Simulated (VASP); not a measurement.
# Na2Se3 (R-3m) in VASP: single point with PBE

Aim: the single point of Na2Se3 with PBE.

Everything below comes from runs of VASP 6.6.1. Logs are shortened: lines on timing, memory, paths and dates and some standing lists are left out, and cuts for length are marked.

### 1 The cell of the first run

It takes space group R-3m (No. 166, trigonal). The conventional cell has a = 4.411 Å, b = 4.411 Å, c = 26.826 Å, α = 90.00°, β = 90.00°, γ = 120.00°. Within 3.9 Å of Na (site symmetry 3m) lie 6 Se at 2.86 to 3.82 Å and 3 Na at 3.64 Å. Within 3.8 Å of Se (site symmetry -3m) lie 6 Na at 2.86 Å. Se (site symmetry 3m) has 3 Se at 2.63 Å within 3.5 Å.

### 2 Single point, PBE

Contents of INCAR:

```
PREC = Accurate
ENCUT = 520
EDIFF = 1E-7
ISMEAR = 0
SIGMA = 0.1
LREAL = False
LASPH = True
NELM = 100
ALGO = Normal
ISIF = 2
LWAVE = False
LCHARG = False
GGA = PE
NBANDS = 24
```

Contents of KPOINTS:

```
Automatic mesh
0
Gamma
  12 12 12
```

Contents of POSCAR:

```
Na2Se3
1.0
    2.2054094010      1.2732937113      8.9421182535
   -2.2054094010      1.2732937113      8.9421182535
    0.0000000000     -2.5465874226      8.9421182535
Na Se
2 3
Direct
    0.3818978207      0.3818978207      0.3818978207
    0.6181021793      0.6181021793      0.6181021793
    0.0000000000      0.0000000000      0.0000000000
    0.1785549549      0.1785549549      0.1785549549
    0.8214450451      0.8214450451      0.8214450451
```

Potentials or basis: VASP PAW PBE potentials, release 64 (Na_pv, Se).

The run is started by

```console
$ cat potpaw_PBE.64/Na_pv/POTCAR potpaw_PBE.64/Se/POTCAR > POTCAR
$ mpirun -np 1 vasp_std > vasp.out
```

OUTCAR:

```text
PREC = Accurate
   ENCUT = 520
   EDIFF = 1E-7
   ISMEAR = 0
   LREAL = False
   LASPH = True
   NELM = 100
   ISIF = 2
   GGA = PE

 ion  position               nearest neighbor table
   1  0.382  0.382  0.382-
   2  0.618  0.618  0.618-
   3  0.000  0.000  0.000-
   4  0.179  0.179  0.179-   5 2.63   5 2.63   5 2.63
   5  0.821  0.821  0.821-   4 2.63   4 2.63   4 2.63

  LATTYP: Found a trigonal (rhomboedric) cell.
 ALAT       =     9.2976656404
 COS(alpha) =     0.8874720025

  Lattice vectors:

 A1 = (   2.2054094010,   1.2732937113,   8.9421182535)
 A2 = (  -2.2054094010,   1.2732937113,   8.9421182535)
 A3 = (   0.0000000000,  -2.5465874226,   8.9421182535)

Analysis of symmetry for initial positions (statically):
=====================================================================
 Subroutine PRICEL returns:
 Original cell was already a primitive cell.

 Routine SETGRP: Setting up the symmetry group for a
 trigonal (rhombohedral) supercell.

 Subroutine GETGRP returns: Found 12 space group operations
 (whereof 12 operations were pure point group operations)
 out of a pool of 12 trial point group operations.

The static configuration has the point symmetry D_3d.

Analysis of symmetry for dynamics (positions and initial velocities):
=====================================================================
 Subroutine PRICEL returns:
 Original cell was already a primitive cell.

 Routine SETGRP: Setting up the symmetry group for a
 trigonal (rhombohedral) supercell.

 Subroutine GETGRP returns: Found 12 space group operations
 (whereof 12 operations were pure point group operations)
 out of a pool of 12 trial point group operations.

The dynamic configuration has the point symmetry D_3d.

 Subroutine INISYM returns: Found 12 space group operations
 (whereof 12 operations are pure point group operations),
 and found     1 'primitive' translations

----------------------------------------------------------------------------------------

                                     Primitive cell

  volume of cell :     150.6640

  direct lattice vectors                    reciprocal lattice vectors
     2.205409401  1.273293711  8.942118254     0.226715276  0.130894125  0.037276775
    -2.205409401  1.273293711  8.942118254    -0.226715276  0.130894125  0.037276775
     0.000000000 -2.546587423  8.942118254     0.000000000 -0.261788251  0.037276775

  length of vectors
     9.297665640  9.297665640  9.297665640     0.264428906  0.264428906  0.264428906

  position of ions in fractional coordinates (direct lattice)
     0.381897821  0.381897821  0.381897821
     0.618102179  0.618102179  0.618102179
     0.000000000  0.000000000  0.000000000
     0.178554955  0.178554955  0.178554955
     0.821445045  0.821445045  0.821445045

  ion indices of the primitive-cell ions
   primitive index   ion index
                 1           1
                 2           2
                 3           3
                 4           4
                 5           5

----------------------------------------------------------------------------------------

 KPOINTS: Automatic mesh

Automatic generation of k-mesh.
 Grid dimensions read from file:
 generate k-points for:   12   12   12

 Generating k-lattice:

  Cartesian coordinates                     Fractional coordinates (reciprocal lattice)
     0.018892940  0.010907844  0.003106398     0.083333333  0.000000000  0.000000000
    -0.018892940  0.010907844  0.003106398     0.000000000  0.083333333  0.000000000
     0.000000000 -0.021815688  0.003106398     0.000000000  0.000000000  0.083333333

  Length of vectors
     0.022035742  0.022035742  0.022035742

  Shift w.r.t. Gamma in fractional coordinates (k-lattice)
     0.000000000  0.000000000  0.000000000

 Subroutine IBZKPT returns following result:
 ===========================================

 Found    189 irreducible k-points:

 Following reciprocal coordinates:
            Coordinates               Weight
  0.000000  0.000000  0.000000      1.000000
  0.083333  0.000000 -0.000000      6.000000
  0.166667  0.000000 -0.000000      6.000000
  0.250000  0.000000 -0.000000      6.000000
  0.333333 -0.000000 -0.000000      6.000000
  0.416667  0.000000  0.000000      6.000000
[... 16 lines left out ...]
  0.500000  0.166667 -0.000000     12.000000
 -0.416667  0.166667 -0.000000     12.000000
 [... further k-points ...]
   k-points           NKPTS =    189   k-points in BZ     NKDIM =    189   number of bands    NBANDS=     24
   number of dos      NEDOS =    301   number of ions     NIONS =      5
   total plane-waves  NPLWV = 343000
   dimension x,y,z NGX =    70 NGY =   70 NGZ =   70
   dimension x,y,z NGXF=   140 NGYF=  140 NGZF=  140
   ions per type =               2   3
   NGX,Y,Z   is equivalent  to a cutoff of  12.52, 12.52, 12.52 a.u.
   NGXF,Y,Z  is equivalent  to a cutoff of  25.03, 25.03, 25.03 a.u.
 SYSTEM =  unknown system
   PREC   = accura    normal or accurate (medium, high low for compatibility)
   ISTART =      0    job   : 0-new  1-cont  2-samecut
   ICHARG =      2    charge: 1-file 2-atom 10-const
   ISPIN  =      1    spin polarized calculation?
   LNONCOLLINEAR =      F non collinear calculations
   LSORBIT =      F    spin-orbit coupling
   LASPH  =      T    aspherical Exc in radial PAW
   ENCUT  =  520.0 eV  38.22 Ry    6.18 a.u.  17.29 17.29 17.29*2*pi/ulx,y,z
   NELM   =    100;   NELMIN=  2; NELMDL= -5     # of ELM steps
   EDIFF  = 0.1E-06   stopping-criterion for ELM
   LREAL  =      F    real-space projection
   EDIFFG = 0.1E-05   stopping-criterion for IOM
   NSW    =      0    number of steps for IOM
   IBRION =     -1    ionic relax: 0-MD 1-quasi-New 2-CG
   NFREE  =      0    steps in history (QN), initial steepest desc. (CG)
   ISIF   =      2    stress and relaxation
   ISYM   =      2    0-nonsym 1-usesym 2-fastsym
   POTIM  = 0.5000    time-step for ionic-motion
   TEBEG  =    0.0;   TEEND  =   0.0 temperature during run
   PSTRESS=    0.0 pullay stress
   NELECT =      32.0000    total number of electrons
   NUPDOWN=      -1.0000    fix difference up-down
   EMIN   =  10.00;   EMAX   =-10.00  energy-range for DOS
   EFERMI =   0.00;   METHOD = LEGACY
   ISMEAR =     0;   SIGMA  =   0.10  broadening in eV -4-tet -1-fermi 0-gaus
   EFERMI_NEDOS =   21; number of points for ismear=-14 and -15
   IALGO  =     38    algorithm
   IMIX   =      4    mixing-type and parameters
     AMIX     =   0.40;   BMIX     =  1.00
     AMIX_MAG =   1.60;   BMIX_MAG =  1.00
  volume/ion in A,a.u.               =      30.13       203.35
  Fermi-wavevector in a.u.,A,eV,Ry     =   0.976761  1.845811 12.980804  0.954062
  Thomas-Fermi vector in A             =   2.107405
   LORBIT       =      0    0 simple, 1 ext, 2 COOP (PROOUT), +10 PAW based schemes
   GGA     = PE    functional components
   LHFCALC =     F    Hartree Fock is set to
   AEXX    =    0.0000 exact exchange contribution
   IVDW    =     0    specifies the selected vdW correction
   LEPSILON=     F    determine dielectric tensor
   LRPA    =     F    only Hartree local field effects (RPA)
 non-spin polarized calculation
 Gauss-broadening in eV      SIGMA  =   0.10
  energy-cutoff  :      520.00
  volume of cell :      150.66
 maximum number of plane-waves:      4084
 NGX is ok and might be reduce to    70

 number of electron      32.0000001 magnetization

 Free energy of the ion-electron system (eV)
  ---------------------------------------------------
  ext. energy  EPLUGINS =         0.00000000
  ---------------------------------------------------
  free energy    TOTEN  =       -15.36488671 eV

  energy without entropy =      -15.34610872  energy(sigma->0) =      -15.35549772

 E-fermi :   0.7797     XC(G=0):  -7.6423

 val. band max:        0.7657561409   @ k =   0.2500   0.1667   0.0833
 cond. band min:       0.7869667864   @ k =   0.2500   0.0833   0.0833
 fundamental gap:      0.0212106455
 Fermi energy:         0.7796680955

 k-point     1 :       0.0000    0.0000    0.0000
  band No.  band energies     occupation
      1     -22.2063      2.00000
      2     -22.1865      2.00000
      3     -22.1498      2.00000
      4     -22.1498      2.00000
      5     -22.1443      2.00000
      6     -22.1443      2.00000
[... 16 lines left out ...]
     23       8.6095      0.00000
     24       8.6095      0.00000

 k-point     2 :       0.0833    0.0000   -0.0000
  band No.  band energies     occupation
      1     -22.2060      2.00000
      2     -22.1868      2.00000
      3     -22.1502      2.00000
      4     -22.1501      2.00000
      5     -22.1447      2.00000
      6     -22.1442      2.00000
[... 16 lines left out ...]
     23       8.1779      0.00000
     24       8.2935      0.00000

 k-point     3 :       0.1667    0.0000   -0.0000
  band No.  band energies     occupation
      1     -22.2051      2.00000
      2     -22.1877      2.00000
      3     -22.1512      2.00000
      4     -22.1509      2.00000
      5     -22.1456      2.00000
      6     -22.1439      2.00000
[... 16 lines left out ...]
     23       7.7588      0.00000
     24       8.0128      0.00000
[... 514 lines left out ...]
 k-point    23 :       0.5000    0.1667   -0.0000
  band No.  band energies     occupation
      1     -22.1995      2.00000
      2     -22.1933      2.00000
      3     -22.1577      2.00000
      4     -22.1516      2.00000
      5     -22.1482      2.00000
      6     -22.1444      2.00000
[... 16 lines left out ...]
     23       7.3758      0.00000
     24       7.9035      0.00000

 k-point    24 :      -0.4167    0.1667   -0.0000
  band No.  band energies     occupation
      1     -22.1985      2.00000
      2     -22.1943      2.00000
      3     -22.1582      2.00000
      4     -22.1514      2.00000
      5     -22.1486      2.00000
      6     -22.1444      2.00000
[... 16 lines left out ...]
     23       7.3835      0.00000
     24       7.7757      0.00000

 [... further k-points ...]

------------------------ aborting loop because EDIFF is reached ----------------------------------------

  FORCE on cell =-STRESS in cart. coord.  units (eV):
  Direction    XX          YY          ZZ          XY          YZ          ZX
  --------------------------------------------------------------------------------------
  -------------------------------------------------------------------------------------
  Total        0.0370667      0.0370667      0.0113907      0.0000000      0.0000000     -0.0000000
  in kB        0.3941709      0.3941709      0.1211295      0.0000000      0.0000000     -0.0000000
  external PRESSURE =       0.3031571 kB  Pullay stress =       0.0000000 kB

 VOLUME and BASIS-vectors are now :
 -----------------------------------------------------------------------------
  energy-cutoff  :      520.00
  volume of cell :      150.66
      direct lattice vectors                 reciprocal lattice vectors
     2.205409401  1.273293711  8.942118254     0.226715276  0.130894125  0.037276775
    -2.205409401  1.273293711  8.942118254    -0.226715276  0.130894125  0.037276775
     0.000000000 -2.546587423  8.942118254     0.000000000 -0.261788251  0.037276775

 POSITION                                       TOTAL-FORCE (eV/Angst)
 -----------------------------------------------------------------------------------
      0.00000      0.00000     10.24493         0.000000      0.000000      0.004973
      0.00000      0.00000     16.58143         0.000000     -0.000000     -0.004973
      0.00000      0.00000      0.00000         0.000000      0.000000     -0.000000
      0.00000      0.00000      4.78998         0.000000      0.000000      0.001102
      0.00000      0.00000     22.03638         0.000000      0.000000     -0.001102
 -----------------------------------------------------------------------------------
    total drift:                                0.000000     -0.000000     -0.000000

  FREE ENERGIE OF THE ION-ELECTRON SYSTEM (eV)
  ---------------------------------------------------
  free  energy   TOTEN  =       -15.3648867147 eV

  energy  without entropy=      -15.3461087157  energy(sigma->0) =      -15.35549772
```

Run time: 35 min. Hardware: 1 thread of Intel Xeon Platinum 8488C (Sapphire Rapids), shared host; peak memory 1 GiB.

Results:

* Free energy: -15.3649 eV
* Pressure: 0.0 GPa
* Largest force: 0.005 eV/Å
* Band gap on the k mesh: zero (bands 16 and 17 overlap by 0.08 eV)

Forces in eV/Å, atoms in the order of the input:
```
Na   0.000  0.000  0.005
Na   0.000  0.000 -0.005
Se   0.000  0.000  0.000
Se   0.000  0.000  0.001
Se   0.000  0.000 -0.001
```

Levels at points of the mesh, in eV from the Fermi level:
```
           k point  band 12  band 13  band 14  band 15  band 16  band 17  band 18  band 19  band 20  band 21
(0.00, 0.00, 0.00)    -3.67    -0.86    -0.64    -0.22    -0.22     0.12     0.12     2.60     5.08     5.98
(0.50, 0.00, 0.00)    -2.37    -2.13    -1.63    -0.43    -0.28     1.63     1.92     4.19     4.50     5.35
(0.50, 0.50, 0.00)    -2.45    -1.98    -1.66    -0.53    -0.28     1.69     1.91     4.33     4.89     5.03
(0.50, 0.50, 0.50)    -3.59    -1.39    -0.30    -0.22    -0.22     0.12     0.12     3.38     4.06     6.22
```

The gap in the log of VASP goes by the Fermi energy; the results here count the filled bands.